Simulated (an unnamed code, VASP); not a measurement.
Two plane-wave programs on Si

The input INCAR:

```
PREC = Accurate
ENCUT = 520
EDIFF = 1E-6
ISMEAR = 0
SIGMA = 0.03
LREAL = False
LASPH = True
NELM = 100
ALGO = Normal
ISIF = 2
LWAVE = False
LCHARG = False
NBANDS = 16
```

The input KPOINTS:

```
Automatic mesh
0
Gamma
  12 12 6
```

POSCAR

```
Si
1.0
    3.6181519190      0.0000000000      0.0000000000
   -1.8090759595      3.1334114766      0.0000000000
    0.0000000000      0.0000000000      6.9428717174
Si
4
Direct
    0.3333333333      0.6666666667      0.0630360460
    0.6666666667      0.3333333333      0.5630360460
    0.3333333333      0.6666666667      0.4369639540
    0.6666666667      0.3333333333      0.9369639540
```

Input for the unnamed code:

```yaml
crystal:
  lattice:
    - [3.618151919, 0.0, 0.0]
    - [-1.8090759595, 3.1334114766, 0.0]
    - [0.0, 0.0, 6.9428717174]
  atoms:
    - { symbol: Si, position: [0.3333333333, 0.6666666667, 0.063036046] }
    - { symbol: Si, position: [0.6666666667, 0.3333333333, 0.563036046] }
    - { symbol: Si, position: [0.3333333333, 0.6666666667, 0.436963954] }
    - { symbol: Si, position: [0.6666666667, 0.3333333333, 0.936963954] }
basis:
  ecutwfc: 420
kpoints:
  mp_grid: { grid: [12, 12, 6] }
hamiltonian:
  xc: lda
  pseudopotentials: { kind: paw, paw: { folder: soft_1 } }
scf:
  occupations: { method: gaussian, width: 0.03 }
output:
  forces: true
  stress: true
  eigenvalues: true
```

Alike in both runs: task single point; functional LDA; k mesh 12 × 12 × 6; occupations gaussian, width 0.03 eV; no spin polarisation.

|  | VASP | unnamed code |
| --- | --- | --- |
| version | VASP 6.6.1 | unnamed code |
| potentials or method | VASP PAW LDA potentials, release 64 (Si), cutoff 520 eV | scalar-relativistic, plane waves, PAW |
| valence electrons in the cell | 16 | 16 |

|  | VASP | unnamed code | unnamed code less VASP |
| --- | --- | --- | --- |
| gap on the k mesh at the Fermi level (eV) | none | none | - |
| pressure (GPa) | 2.6 | 2.5 | -0.08 |
| traceless stress, the component that is largest in VASP (GPa) | -18.01 | -17.94 | +0.078 |
| rms of the force components (eV/Å) | 0.583 | 0.582 | -0.0010 |

LDA's correlation is that of Perdew and Zunger in VASP and of Perdew and Wang (1992) in the unnamed code. Atom by atom the forces differ by 0.001 eV/Å (rms over components). A gap of «none» marks a metal or a gap that the smearing closes.

Run times:

|  | unnamed code | VASP |
| --- | --- | --- |
| wall time | 3.6 s | not given |
| run on | 2 threads | 1 core |
| processor | Arm Neoverse N1 | Intel Xeon Platinum 8259CL (Skylake/Cascade Lake) |
| launch command | `dft run input.yaml --threads 2 --pin off --max-ram 4096MiB --backend cpu --events-out ev --progress --plain --runs-dir out` | `mpirun -np 1 vasp_std > vasp.out` |

Each time is that of a single run on a host shared with other jobs, which can slow it. A run may also have computed things that aren't shown. The unnamed code was a development build. These times show the scale of the cost.
